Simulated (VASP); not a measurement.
# Ho (Im-3m) in VASP: single point with r2SCAN

Aim: the single point of Ho with r2SCAN.

Everything below comes from runs of VASP 6.6.1. Logs are shortened: lines on timing, memory, paths and dates and some standing lists are left out, and cuts for length are marked.

## (1) The cell of the first run

The structure is cubic, space group Im-3m (No. 229). The conventional cell has a = 3.981 Å, b = 3.981 Å, c = 3.981 Å, α = 90.00°, β = 90.00°, γ = 90.00°. Within 4.5 Å of Ho (site symmetry m-3m) lie 14 Ho at 3.45 to 3.98 Å.

This isn't the form of Ho at room conditions, which is hcp.

## (2) Single point, r2SCAN, collinear spin, ferromagnetic start

Contents of POSCAR:

```
Ho
1.0
   -1.9905180000      1.9905180000      1.9905180000
    1.9905180000     -1.9905180000      1.9905180000
    1.9905180000      1.9905180000     -1.9905180000
Ho
1
Direct
    0.0000000000      0.0000000000      0.0000000000
```

Contents of INCAR.step1:

```
SYSTEM = Ho
PREC = Accurate ; ENCUT = 800
ISMEAR = -1 ; SIGMA = 0.1
LREAL = .False. ; LASPH = .True.
NELM = 200 ; ISPIN = 2
MAGMOM = 5.2 ; LMAXMIX = 6
NBANDS = 20 ; GGA = PE
ALGO = Normal ; EDIFF = 1E-5
LWAVE = .True. ; LCHARG = .False.
GGA_COMPAT = .False.
```

Contents of INCAR.step2:

```
SYSTEM = Ho
PREC = Accurate ; ENCUT = 800
EDIFF = 1E-6 ; ISMEAR = -1
SIGMA = 0.1 ; LREAL = .False.
LASPH = .True. ; NELM = 200
ALGO = Normal ; ISIF = 2
LWAVE = .False. ; LCHARG = .True.
ISPIN = 2 ; MAGMOM = 5.2
LORBIT = 11 ; LMAXMIX = 6
METAGGA = R2SCAN ; LMIXTAU = .True.
LELF = .True. ; LVHAR = .True.
NBANDS = 20 ; ISTART = 1
GGA_COMPAT = .False.
```

Contents of KPOINTS:

```
Automatic mesh
0
Gamma
  5 5 5
  0 0 0
```

Potentials or basis: VASP PAW PBE potentials, release 64 (Ho).

Command:

```sh
cat potpaw_PBE.64/Ho/POTCAR > POTCAR
cp INCAR.step1 INCAR
mpirun -np 1 vasp_std > vasp.out
cp INCAR.step2 INCAR
mpirun -np 1 vasp_std > vasp.out
```

OUTCAR:

```text
SYSTEM = Ho
   PREC = Accurate
   ENCUT = 800
   EDIFF = 1E-6
   ISMEAR = -1
   LREAL = .False.
   LASPH = .True.
   NELM = 200
   ISIF = 2
   ISPIN = 2
   LORBIT = 11
   METAGGA = R2SCAN
   ISTART = 1

 ion  position               nearest neighbor table
   1  0.000  0.000  0.000-

  LATTYP: Found a body centered cubic cell.
 ALAT       =     3.9810360000

  Lattice vectors:

 A1 = (  -1.9905180000,   1.9905180000,   1.9905180000)
 A2 = (   1.9905180000,  -1.9905180000,   1.9905180000)
 A3 = (   1.9905180000,   1.9905180000,  -1.9905180000)

Analysis of symmetry for initial positions (statically):
=====================================================================
 Subroutine PRICEL returns:
 Original cell was already a primitive cell.

 Routine SETGRP: Setting up the symmetry group for a
 body centered cubic supercell.

 Subroutine GETGRP returns: Found 48 space group operations
 (whereof 48 operations were pure point group operations)
 out of a pool of 48 trial point group operations.

The static configuration has the point symmetry O_h .

Analysis of symmetry for dynamics (positions and initial velocities):
=====================================================================
 Subroutine PRICEL returns:
 Original cell was already a primitive cell.

 Routine SETGRP: Setting up the symmetry group for a
 body centered cubic supercell.

 Subroutine GETGRP returns: Found 48 space group operations
 (whereof 48 operations were pure point group operations)
 out of a pool of 48 trial point group operations.

The dynamic configuration has the point symmetry O_h .

Analysis of structural, dynamic, and magnetic symmetry:
=====================================================================
 Subroutine PRICEL returns:
 Original cell was already a primitive cell.

 Routine SETGRP: Setting up the symmetry group for a
 body centered cubic supercell.

 Subroutine GETGRP returns: Found 48 space group operations
 (whereof 48 operations were pure point group operations)
 out of a pool of 48 trial point group operations.

The overall configuration has the point symmetry O_h .

 Subroutine INISYM returns: Found 48 space group operations
 (whereof 48 operations are pure point group operations),
 and found     1 'primitive' translations

----------------------------------------------------------------------------------------

                                     Primitive cell

  volume of cell :      31.5470

  direct lattice vectors                    reciprocal lattice vectors
    -1.990518000  1.990518000  1.990518000     0.000000000  0.251190896  0.251190896
     1.990518000 -1.990518000  1.990518000     0.251190896  0.000000000  0.251190896
     1.990518000  1.990518000 -1.990518000     0.251190896  0.251190896  0.000000000

  length of vectors
     3.447678309  3.447678309  3.447678309     0.355237572  0.355237572  0.355237572

  position of ions in fractional coordinates (direct lattice)
     0.000000000  0.000000000  0.000000000

  ion indices of the primitive-cell ions
   primitive index   ion index
                 1           1

----------------------------------------------------------------------------------------

 KPOINTS: Automatic mesh

Automatic generation of k-mesh.
 Grid dimensions read from file:
 generate k-points for:    5    5    5

 Generating k-lattice:

  Cartesian coordinates                     Fractional coordinates (reciprocal lattice)
     0.000000000  0.050238179  0.050238179     0.200000000  0.000000000  0.000000000
     0.050238179  0.000000000  0.050238179     0.000000000  0.200000000  0.000000000
     0.050238179  0.050238179  0.000000000     0.000000000  0.000000000  0.200000000

  Length of vectors
     0.071047514  0.071047514  0.071047514

  Shift w.r.t. Gamma in fractional coordinates (k-lattice)
     0.000000000  0.000000000  0.000000000

 Subroutine IBZKPT returns following result:
 ===========================================

 Found     10 irreducible k-points:

 Following reciprocal coordinates:
            Coordinates               Weight
  0.000000  0.000000  0.000000      1.000000
  0.200000  0.000000  0.000000     12.000000
  0.400000  0.000000  0.000000     12.000000
  0.200000  0.200000  0.000000     24.000000
  0.400000  0.200000  0.000000     24.000000
  0.200000  0.200000  0.200000      8.000000
 -0.200000  0.200000  0.200000      6.000000
 -0.400000  0.400000  0.200000     24.000000
 -0.400000 -0.400000  0.200000      8.000000
 -0.400000  0.400000  0.400000      6.000000
   k-points           NKPTS =     10   k-points in BZ     NKDIM =     10   number of bands    NBANDS=     20
   number of dos      NEDOS =    301   number of ions     NIONS =      1
   total plane-waves  NPLWV =  32768
   dimension x,y,z NGX =    32 NGY =   32 NGZ =   32
   dimension x,y,z NGXF=    64 NGYF=   64 NGZF=   64
   ions per type =               1
   NGX,Y,Z   is equivalent  to a cutoff of  15.43, 15.43, 15.43 a.u.
   NGXF,Y,Z  is equivalent  to a cutoff of  30.86, 30.86, 30.86 a.u.
 SYSTEM =  Ho
   PREC   = accura    normal or accurate (medium, high low for compatibility)
   ISTART =      1    job   : 0-new  1-cont  2-samecut
   ICHARG =      0    charge: 1-file 2-atom 10-const
   ISPIN  =      2    spin polarized calculation?
   LNONCOLLINEAR =      F non collinear calculations
   LSORBIT =      F    spin-orbit coupling
   LASPH  =      T    aspherical Exc in radial PAW
   ENCUT  =  800.0 eV  58.80 Ry    7.67 a.u.   7.95  7.95  7.95*2*pi/ulx,y,z
   NELM   =    200;   NELMIN=  2; NELMDL=  0     # of ELM steps
   EDIFF  = 0.1E-05   stopping-criterion for ELM
   LREAL  =      F    real-space projection
   EDIFFG = 0.1E-04   stopping-criterion for IOM
   NSW    =      0    number of steps for IOM
   IBRION =     -1    ionic relax: 0-MD 1-quasi-New 2-CG
   NFREE  =      0    steps in history (QN), initial steepest desc. (CG)
   ISIF   =      2    stress and relaxation
   ISYM   =      2    0-nonsym 1-usesym 2-fastsym
   POTIM  = 0.5000    time-step for ionic-motion
   TEBEG  =    0.0;   TEEND  =   0.0 temperature during run
   PSTRESS=    0.0 pullay stress
   NELECT =      21.0000    total number of electrons
   NUPDOWN=      -1.0000    fix difference up-down
   EMIN   =  10.00;   EMAX   =-10.00  energy-range for DOS
   EFERMI =   0.00;   METHOD = LEGACY
   ISMEAR =    -1;   SIGMA  =   0.10  broadening in eV -4-tet -1-fermi 0-gaus
   EFERMI_NEDOS =   21; number of points for ismear=-14 and -15
   IALGO  =     38    algorithm
   IMIX   =      4    mixing-type and parameters
     AMIX     =   0.40;   BMIX     =  1.00
     AMIX_MAG =   1.60;   BMIX_MAG =  1.00
  volume/ion in A,a.u.               =      31.55       212.89
  Fermi-wavevector in a.u.,A,eV,Ry     =   1.429426  2.701224 27.800241  2.043260
  Thomas-Fermi vector in A             =   2.549381
   LORBIT       =     11    0 simple, 1 ext, 2 COOP (PROOUT), +10 PAW based schemes
   METAGGA = R2SCAN    functional components
   LHFCALC =     F    Hartree Fock is set to
   AEXX    =    0.0000 exact exchange contribution
   IVDW    =     0    specifies the selected vdW correction
   LEPSILON=     F    determine dielectric tensor
   LRPA    =     F    only Hartree local field effects (RPA)
 spin polarized calculation
  energy-cutoff  :      800.00
  volume of cell :       31.55
 maximum number of plane-waves:      1633
   NGX = 15   NGY = 15   NGZ = 15

 number of electron      20.9999992 magnetization       4.3828770

 Free energy of the ion-electron system (eV)
  ---------------------------------------------------
  ext. energy  EPLUGINS =         0.00000000
  ---------------------------------------------------
  free energy    TOTEN  =       -37.19473154 eV

  energy without entropy =      -37.07567545  energy(sigma->0) =      -37.13520349

 E-fermi :   2.6928     XC(G=0): -10.8661

 val. band max:        2.6475659717   @ k =   0.4000   0.2000   0.0000
 cond. band min:       2.7112710910   @ k =   0.4000   0.2000   0.0000
 fundamental gap:      0.0637051194
 Fermi energy:         2.6927958106

 spin component 1

 k-point     1 :       0.0000    0.0000    0.0000
  band No.  band energies     occupation
      1     -48.4239      1.00000
      2     -22.2559      1.00000
      3     -22.2559      1.00000
      4     -22.2558      1.00000
      5      -3.2568      1.00000
      6      -2.6687      1.00000
[... 12 lines left out ...]
     19      13.9182      0.00000
     20      13.9182      0.00000

 k-point     2 :       0.2000    0.0000    0.0000
  band No.  band energies     occupation
      1     -48.4061      1.00000
      2     -22.4769      1.00000
      3     -22.3237      1.00000
      4     -22.2574      1.00000
      5      -2.7065      1.00000
      6      -2.6845      1.00000
[... 176 lines left out ...]
 k-point    10 :      -0.4000    0.4000    0.4000
  band No.  band energies     occupation
      1     -48.3419      1.00000
      2     -22.6758      1.00000
      3     -22.6336      1.00000
      4     -22.6335      1.00000
      5      -2.8023      1.00000
      6      -2.7290      1.00000
[... 12 lines left out ...]
     19      11.7887      0.00000
     20      15.0157      0.00000
 Fermi energy:         2.6927958106

 spin component 2

 k-point     1 :       0.0000    0.0000    0.0000
  band No.  band energies     occupation
      1     -46.1612      1.00000
      2     -20.6208      1.00000
      3     -20.6176      1.00000
      4     -20.6176      1.00000
      5      -2.3454      1.00000
      6       0.0891      1.00000
[... 12 lines left out ...]
     19      14.5762      0.00000
     20      14.5762      0.00000

 k-point     2 :       0.2000    0.0000    0.0000
  band No.  band energies     occupation
      1     -46.1408      1.00000
      2     -20.8659      1.00000
      3     -20.6925      1.00000
      4     -20.6212      1.00000
      5      -1.2192      1.00000
      6       0.1069      1.00000
[... 176 lines left out ...]
 k-point    10 :      -0.4000    0.4000    0.4000
  band No.  band energies     occupation
      1     -46.0674      1.00000
      2     -21.0826      1.00000
      3     -21.0378      1.00000
      4     -21.0348      1.00000
      5       0.2041      1.00000
      6       0.2501      1.00000
[... 12 lines left out ...]
     19      12.7565      0.00000
     20      15.9573      0.00000

------------------------ aborting loop because EDIFF is reached ----------------------------------------

  FORCE on cell =-STRESS in cart. coord.  units (eV):
  Direction    XX          YY          ZZ          XY          YZ          ZX
  --------------------------------------------------------------------------------------
  -------------------------------------------------------------------------------------
  Total        0.3883211      0.3883211      0.3883211      0.0000000      0.0000000     -0.0000000
  in kB       19.7216492     19.7216492     19.7216492      0.0000000      0.0000000     -0.0000000
  external PRESSURE =      19.7216492 kB  Pullay stress =       0.0000000 kB

 VOLUME and BASIS-vectors are now :
 -----------------------------------------------------------------------------
  energy-cutoff  :      800.00
  volume of cell :       31.55
      direct lattice vectors                 reciprocal lattice vectors
    -1.990518000  1.990518000  1.990518000     0.000000000  0.251190896  0.251190896
     1.990518000 -1.990518000  1.990518000     0.251190896  0.000000000  0.251190896
     1.990518000  1.990518000 -1.990518000     0.251190896  0.251190896  0.000000000

 POSITION                                       TOTAL-FORCE (eV/Angst)
 -----------------------------------------------------------------------------------
      0.00000      0.00000      0.00000         0.000000     -0.000000      0.000000
 -----------------------------------------------------------------------------------
    total drift:                                0.000000      0.000000     -0.000000

  FREE ENERGIE OF THE ION-ELECTRON SYSTEM (eV)
  ---------------------------------------------------
  free  energy   TOTEN  =       -37.1947315408 eV

  energy  without entropy=      -37.0756754473  energy(sigma->0) =      -37.13520349

 total charge

# of ion       s       p       d       f       tot
--------------------------------------------------
    1        2.119   5.708   0.493  10.078  18.397

 magnetization (x)

# of ion       s       p       d       f       tot
--------------------------------------------------
    1        0.004  -0.005   0.155   3.783   3.938
```

Wall time 2.3 min (1 thread of Intel Xeon (Emerald Rapids), shared host); peak memory 0.24 GiB.

Results:

```yaml
Free_energy: -37.1947 eV
Pressure: 2.0 GPa
Net_moment: 4.38 μB per cell
Site_moments: Ho +3.94 μB
Valence_electrons_inside_the_program's_atomic_spheres: Ho 18.40
```

Caveat: the k points lie up to 0.45 Å⁻¹ apart; the magnetic or orbital state may not be the lowest; the PAW data sets were made with another functional, which shifts forces and pressure a little; spin-orbit coupling is left out, which moves the levels of the heavy elements; semilocal functionals describe open f shells poorly, which spoils levels, moments and volumes.
